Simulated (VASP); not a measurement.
# Pt in VASP: settings compared, part 2 of 2

VASP 6.6.1.

**4. Single point, PBE**

INCAR

```
SYSTEM = Pt
PREC     = Accurate       ! precision mode
ENCUT    = 400            ! plane-wave cutoff, eV
EDIFF    = 1E-6           ! SCF threshold, eV
ISMEAR   = -1             ! smearing method
SIGMA    = 0.05           ! smearing width, eV
LREAL    = .FALSE.        ! projectors in reciprocal space
LASPH    = .TRUE.         ! aspherical terms in the spheres
NELM     = 120            ! most SCF steps
ALGO     = Normal         ! electronic algorithm
ISIF     = 2              ! what is computed and relaxed
LWAVE    = .FALSE.        ! write WAVECAR
LCHARG   = .FALSE.        ! write CHGCAR
LDIPOL   = .TRUE.       
IDIPOL   = 3            
DIPOL    = 0.5 0.5 0.500
GGA      = PE             ! functional
NBANDS   = 17             ! bands
GGA_COMPAT= .FALSE.      
NELMDL   = -8
```

KPOINTS

```
Automatic mesh
0
G
  14 14 1
  0 0 0
```

POSCAR

```
Pt
1.0
    2.7597532167      0.0000000000      0.0000000000
   -1.3798766084      2.3900163939      0.0000000000
    0.0000000000      0.0000000000     18.3889000000
Pt
2
Direct
    0.8333333333      0.1666666667      0.4359961161
    0.1666666667      0.8333333333      0.5640038839
```

Potentials or basis: VASP PAW PBE potentials, release 64 (Pt).

Command:

```bash
$ cat potpaw_PBE.64/Pt/POTCAR > POTCAR
$ mpirun -np 1 vasp_std > vasp.out
```

OUTCAR:

```text
SYSTEM = Pt
   PREC = Accurate
   ENCUT = 400
   EDIFF = 1E-6
   ISMEAR = -1
   LREAL = .FALSE.
   LASPH = .TRUE.
   NELM = 120
   ISIF = 2
   GGA = PE
   NELMDL = -8

 ion  position               nearest neighbor table
   1  0.833  0.167  0.436-   2 2.84   2 2.84   2 2.84
   2  0.167  0.833  0.564-   1 2.84   1 2.84   1 2.84

  LATTYP: Found a hexagonal cell.
 ALAT       =     2.7597532167
 C/A-ratio  =     6.6632407161

  Lattice vectors:

 A1 = (   2.7597532167,   0.0000000000,   0.0000000000)
 A2 = (  -1.3798766084,   2.3900163939,   0.0000000000)
 A3 = (   0.0000000000,   0.0000000000,  18.3889000000)

Analysis of symmetry for initial positions (statically):
=====================================================================
 Subroutine PRICEL returns:
 Original cell was already a primitive cell.

 Routine SETGRP: Setting up the symmetry group for a
 hexagonal supercell.

 Subroutine GETGRP returns: Found 12 space group operations
 (whereof  4 operations were pure point group operations)
 out of a pool of 24 trial point group operations.

The static configuration has the point symmetry C_2h.
 The point group associated with its full space group is D_3d.

Analysis of symmetry for dynamics (positions and initial velocities):
=====================================================================
 Subroutine PRICEL returns:
 Original cell was already a primitive cell.

 Routine SETGRP: Setting up the symmetry group for a
 hexagonal supercell.

 Subroutine GETGRP returns: Found 12 space group operations
 (whereof  4 operations were pure point group operations)
 out of a pool of 24 trial point group operations.

The dynamic configuration has the point symmetry C_2h.
 The point group associated with its full space group is D_3d.

 Subroutine INISYM returns: Found 12 space group operations
 (whereof  4 operations are pure point group operations),
 and found     1 'primitive' translations

----------------------------------------------------------------------------------------

                                     Primitive cell

  volume of cell :     121.2905

  direct lattice vectors                    reciprocal lattice vectors
     2.759753217  0.000000000  0.000000000     0.362351240  0.209203586  0.000000000
    -1.379876608  2.390016394  0.000000000     0.000000000  0.418407172  0.000000000
     0.000000000  0.000000000 18.388900000     0.000000000  0.000000000  0.054380632

  length of vectors
     2.759753217  2.759753217 18.388900000     0.418407172  0.418407172  0.054380632

  position of ions in fractional coordinates (direct lattice)
     0.833333333  0.166666667  0.435996116
     0.166666667  0.833333333  0.564003884

  ion indices of the primitive-cell ions
   primitive index   ion index
                 1           1
                 2           2

----------------------------------------------------------------------------------------

 KPOINTS: Automatic mesh

Automatic generation of k-mesh.
 Grid dimensions read from file:
 generate k-points for:   14   14    1

 Generating k-lattice:

  Cartesian coordinates                     Fractional coordinates (reciprocal lattice)
     0.025882231  0.014943113  0.000000000     0.071428571  0.000000000  0.000000000
     0.000000000  0.029886227  0.000000000     0.000000000  0.071428571  0.000000000
     0.000000000  0.000000000  0.054380632     0.000000000  0.000000000  1.000000000

  Length of vectors
     0.029886227  0.029886227  0.054380632

  Shift w.r.t. Gamma in fractional coordinates (k-lattice)
     0.000000000  0.000000000  0.000000000

 Subroutine IBZKPT returns following result:
 ===========================================

 Found     24 irreducible k-points:

 Following reciprocal coordinates:
            Coordinates               Weight
  0.000000  0.000000  0.000000      1.000000
  0.071429  0.000000  0.000000      6.000000
  0.142857  0.000000  0.000000      6.000000
  0.214286  0.000000  0.000000      6.000000
  0.285714  0.000000  0.000000      6.000000
  0.357143  0.000000  0.000000      6.000000
[... 16 lines left out ...]
  0.285714  0.285714  0.000000      6.000000
  0.357143  0.285714  0.000000      6.000000
   k-points           NKPTS =     24   k-points in BZ     NKDIM =     24   number of bands    NBANDS=     17
   number of dos      NEDOS =    301   number of ions     NIONS =      2
   total plane-waves  NPLWV =  38880
   dimension x,y,z NGX =    18 NGY =   18 NGZ =  120
   dimension x,y,z NGXF=    36 NGYF=   36 NGZF=  240
   ions per type =               2
   NGX,Y,Z   is equivalent  to a cutoff of  10.84, 10.84, 10.85 a.u.
   NGXF,Y,Z  is equivalent  to a cutoff of  21.69, 21.69, 21.70 a.u.
 SYSTEM =  Pt
   PREC   = accura    normal or accurate (medium, high low for compatibility)
   ISTART =      0    job   : 0-new  1-cont  2-samecut
   ICHARG =      2    charge: 1-file 2-atom 10-const
   ISPIN  =      1    spin polarized calculation?
   LNONCOLLINEAR =      F non collinear calculations
   LSORBIT =      F    spin-orbit coupling
   LASPH  =      T    aspherical Exc in radial PAW
   ENCUT  =  400.0 eV  29.40 Ry    5.42 a.u.   4.50  4.50 29.99*2*pi/ulx,y,z
   NELM   =    120;   NELMIN=  2; NELMDL= -8     # of ELM steps
   EDIFF  = 0.1E-05   stopping-criterion for ELM
   LREAL  =      F    real-space projection
[... 7 lines left out ...]
   TEBEG  =    0.0;   TEEND  =   0.0 temperature during run
   PSTRESS=    0.0 pullay stress
   NELECT =      20.0000    total number of electrons
   NUPDOWN=      -1.0000    fix difference up-down
   EMIN   =  10.00;   EMAX   =-10.00  energy-range for DOS
   EFERMI =   0.00;   METHOD = LEGACY
   ISMEAR =    -1;   SIGMA  =   0.05  broadening in eV -4-tet -1-fermi 0-gaus
   EFERMI_NEDOS =   21; number of points for ismear=-14 and -15
   IALGO  =     38    algorithm
   IMIX   =      4    mixing-type and parameters
     AMIX     =   0.40;   BMIX     =  1.00
     AMIX_MAG =   1.60;   BMIX_MAG =  1.00
  volume/ion in A,a.u.               =      60.65       409.25
  Fermi-wavevector in a.u.,A,eV,Ry     =   0.897723  1.696451 10.965034  0.805907
  Thomas-Fermi vector in A             =   2.020343
   LORBIT       =      0    0 simple, 1 ext, 2 COOP (PROOUT), +10 PAW based schemes
   GGA     = PE    functional components
   LHFCALC =     F    Hartree Fock is set to
   AEXX    =    0.0000 exact exchange contribution
   IVDW    =     0    specifies the selected vdW correction
   LEPSILON=     F    determine dielectric tensor
   LRPA    =     F    only Hartree local field effects (RPA)
 non-spin polarized calculation
  energy-cutoff  :      400.00
  volume of cell :      121.29
 maximum number of plane-waves:      2241
 NGX is ok and might be reduce to    18

 number of electron      20.0000008 magnetization

 dipolmoment           0.000000      0.000000     -0.000000 electrons x Angstroem

 Free energy of the ion-electron system (eV)
  ---------------------------------------------------
  ext. energy  EPLUGINS =         0.00000000
  ---------------------------------------------------
  free energy    TOTEN  =       -11.02064544 eV

  energy without entropy =      -10.97813954  energy(sigma->0) =      -10.99939249

 E-fermi :  -1.4982     XC(G=0):  -4.3755

 val. band max:       -1.5120643721   @ k =   0.0714   0.0714   0.0000
 cond. band min:      -1.4654892450   @ k =   0.2143   0.2143   0.0000
 fundamental gap:      0.0465751272
 Fermi energy:        -1.4982409866

 k-point     1 :       0.0000    0.0000    0.0000
  band No.  band energies     occupation
      1      -9.7783      2.00000
      2      -8.2508      2.00000
      3      -4.9299      2.00000
      4      -4.5522      2.00000
      5      -4.5522      2.00000
      6      -4.3857      2.00000
[... 9 lines left out ...]
     16       5.1772      0.00000
     17       6.0420      0.00000
[... 441 lines left out ...]
 k-point    24 :       0.3571    0.2857    0.0000
  band No.  band energies     occupation
      1      -6.0091      2.00000
      2      -5.7268      2.00000
      3      -5.6449      2.00000
      4      -4.6505      2.00000
      5      -4.5198      2.00000
      6      -4.2332      2.00000
[... 9 lines left out ...]
     16       8.8975      0.00000
     17      10.0778      0.00000

------------------------ aborting loop because EDIFF is reached ----------------------------------------

 vacuum level on the upper side and lower side of the slab       (xc-potential included)        -0.315        -0.315

  FORCE on cell =-STRESS in cart. coord.  units (eV):
  Direction    XX          YY          ZZ          XY          YZ          ZX
  --------------------------------------------------------------------------------------
  -------------------------------------------------------------------------------------
  Total       -2.9687865     -2.9687865     -0.0836733      0.0000000      0.0000000      0.0000000
  in kB      -39.2159435    -39.2159435     -1.1052756      0.0000000      0.0000000      0.0000000
  external PRESSURE =     -26.5123876 kB  Pullay stress =       0.0000000 kB

 VOLUME and BASIS-vectors are now :
 -----------------------------------------------------------------------------
  energy-cutoff  :      400.00
  volume of cell :      121.29
      direct lattice vectors                 reciprocal lattice vectors
     2.759753217  0.000000000  0.000000000     0.362351240  0.209203586  0.000000000
    -1.379876608  2.390016394  0.000000000     0.000000000  0.418407172  0.000000000
     0.000000000  0.000000000 18.388900000     0.000000000  0.000000000  0.054380632

 POSITION                                       TOTAL-FORCE (eV/Angst)
 -----------------------------------------------------------------------------------
      2.06981      0.39834      8.01749         0.000000      0.000000      0.024021
     -0.68994      1.99168     10.37141        -0.000000     -0.000000     -0.024021
 -----------------------------------------------------------------------------------
    total drift:                                0.000000      0.000000     -0.000000

  FREE ENERGIE OF THE ION-ELECTRON SYSTEM (eV)
  ---------------------------------------------------
  free  energy   TOTEN  =       -11.0206454442 eV

  energy  without entropy=      -10.9781395356  energy(sigma->0) =      -10.99939249

 vacuum level on the upper side and lower side of the slab         3.896         3.896
```

Wall time 35 s (1 thread of Intel Xeon 8481C, shared host); peak memory 0.19 GiB.

What came out:

| Property | Result |
| --- | --- |
| Free energy | -11.0206 eV |
| Largest force | 0.024 eV/Å |
| Band gap on the k mesh | zero (bands 10 and 11 overlap by 1.26 eV) |

Forces on the atoms (eV/Å):
```
Pt   0.000  0.000  0.024
Pt   0.000  0.000 -0.024
```

Levels at points of the mesh, in eV from the Fermi level:
| k point | band 7 | band 8 | band 9 | band 10 | band 11 | band 12 | band 13 | band 14 |
| --- | --- | --- | --- | --- | --- | --- | --- | --- |
| (0.00, 0.00, 0.00) | -2.89 | -1.42 | -0.88 | -0.88 | -0.04 | -0.04 | 0.95 | 5.41 |
| (0.50, 0.00, 0.00) | -0.77 | -0.33 | 0.63 | 0.75 | 1.84 | 3.07 | 6.24 | 6.35 |

Caveat: spin-orbit coupling is left out, which moves the levels of the heavy elements.

**5. Summary**

| level | U | cell | gap on the mesh (eV) | largest force (eV/Å) |
| --- | --- | --- | --- | --- |
| PBE+U | Pt d U = 3.0 eV | a = 2.760, b = 2.760, c = 18.389 Å, angles 90.0, 90.0, 120.0°, 2 atoms, atomic positions A | none | 0.32 |
| PBE | - | a = 2.760, b = 2.760, c = 24.354 Å, angles 90.0, 90.0, 120.0°, 2 atoms, atomic positions B | none | 0.02 |
| PBE | - | a = 2.760, b = 2.760, c = 18.389 Å, angles 90.0, 90.0, 120.0°, 2 atoms, atomic positions B | none | 0.02 |

Alike in all rows: task single point; potentials or basis VASP PAW PBE potentials, release 64 (Pt); no spin polarisation; k mesh 14 × 14 × 1; cutoff (eV) 400; smearing fermi-dirac 0.05 eV.

Caveats: spin-orbit coupling is left out, which moves the levels of the heavy elements; U without spin polarisation on a metal has little footing (at least some runs); the U is typed as a test and isn't derived for this compound (at least some runs).

Total energies depend on the potentials used, so only differences within one code and one set of settings carry meaning.

The gap in the log of VASP goes by the Fermi energy; the results here count the filled bands.